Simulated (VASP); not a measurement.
The system is AgI.

```
CELL_PARAMETERS angstrom
4.59000 0.00000 0.00000
-2.29500 3.97506 0.00000
0.00000 0.00000 7.52000
ATOMIC_POSITIONS crystal
I 0.33333 0.66667 0.50000
I 0.66667 0.33333 0.00000
Ag 0.33333 0.66667 0.13000
Ag 0.66667 0.33333 0.63000
```

Base run:

| Property | Result |
| --- | --- |
| Program | VASP 6.6.1 |
| Functional | PBEsol |
| Potentials or basis | VASP PAW PBE potentials, release 64 (I, Ag) |
| Cutoff | 500 eV |
| k mesh | 7 × 7 × 4 |
| Occupations | fermi-dirac, width 0.05 eV |
| Spin | no spin polarisation |
| Hubbard terms | Ag d U = 6.0 eV |

Its results: band gap on the k mesh 1.94 eV; pressure -0.5 GPa; largest force 0.079 eV/Å.

Question: The run is repeated on the same cell with these changes: hubbard terms from Ag d U = 6.0 eV to Ag d U = 4.0 eV. What comes out?

Answer: Band gap on the k mesh 1.73 eV; pressure -0.5 GPa; largest force 0.079 eV/Å.

Caveats: the PAW data sets were made with another functional, which shifts forces and pressure a little; spin-orbit coupling is left out, which moves the levels of the heavy elements.

Timing: of two timed runs behind this (PBEsol+U single point; inputs of 4 atoms), the shorter took 37 s of wall time and the longer 46 s, on one MPI rank of Intel Xeon 6975P-C (Granite Rapids). Launch command: `mpirun -np 1 vasp_std > vasp.out`. The hosts were shared with other jobs, which can slow a run.
